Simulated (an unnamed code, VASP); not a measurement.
## K: VASP beside the unnamed code

```xyz
1
Lattice="3.9316 0.0000 0.0000 0.0000 3.9316 0.0000 0.0000 0.0000 3.9316" Properties=species:S:1:pos:R:3 pbc="T T T"
K     0.0000    0.0000    0.0000
```

Alike in both runs: task single point; functional LDA; k mesh 13 × 13 × 13; occupations fermi-dirac, width 0.1 eV; no spin polarisation.

|  | VASP | unnamed code |
| --- | --- | --- |
| version | VASP 6.6.1 | unnamed code |
| potentials or method | VASP PAW LDA potentials, release 64 (K_sv), cutoff 520 eV | plane waves (420 eV) with PAW, scalar-relativistic |
| valence electrons in the cell | 9 | 9 |

VASP gave:

| Quantity | Value |
| --- | --- |
| pressure (GPa) | 0.5 |

Task: Which values does the unnamed code return?

Result: Pressure (GPa): 0.6.

LDA's correlation is that of Perdew and Zunger in VASP and of Perdew and Wang (1992) in the unnamed code.
